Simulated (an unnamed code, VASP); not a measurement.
Two plane-wave programs on Sc

```
CELL_PARAMETERS angstrom
5.01860 0.00000 0.00000
-2.50930 4.34624 0.00000
0.00000 0.00000 3.12896
ATOMIC_POSITIONS crystal
Sc 0.00000 0.00000 0.00000
Sc 0.33333 0.66667 0.50000
Sc 0.66667 0.33333 0.50000
```

Alike in both runs: task single point; functional r2SCAN; k mesh 8 × 8 × 11; occupations fermi-dirac, width 0.1 eV; no spin polarisation.

|  | VASP | unnamed code |
| --- | --- | --- |
| version | VASP 6.6.1 | unnamed code |
| potentials or method | VASP PAW PBE potentials, release 64 (Sc_sv) | plane waves (500 eV) with PAW, scalar-relativistic |
| plane-wave cutoff (eV) | 550 | 500 |
| valence electrons in the cell | 33 | 33 |

VASP gave:

* pressure (GPa): 5.5
* traceless stress, the component that is largest in VASP (GPa): 0.25

Q: Estimate the unnamed code's values.

A: Pressure (GPa): 5.2; traceless stress, the component that is largest in VASP (GPa): 0.25.

VASP's potentials were made for PBE, not for r2SCAN. With one functional, cell and mesh, what is left measures potentials, basis and numerics.

Cost of the runs:

- unnamed code: 21 s of wall time on 1 thread of an Intel Xeon Platinum 8259CL (Skylake/Cascade Lake), started by `dft run input.yaml --threads 1 --pin off --max-ram 3584MiB --backend cpu --events-out ev --progress --plain --runs-dir out`.

Each run was timed once on a host shared with other jobs, which can slow it. A run may also have computed things that aren't shown. The unnamed code was a development build. These times show the scale of the cost.
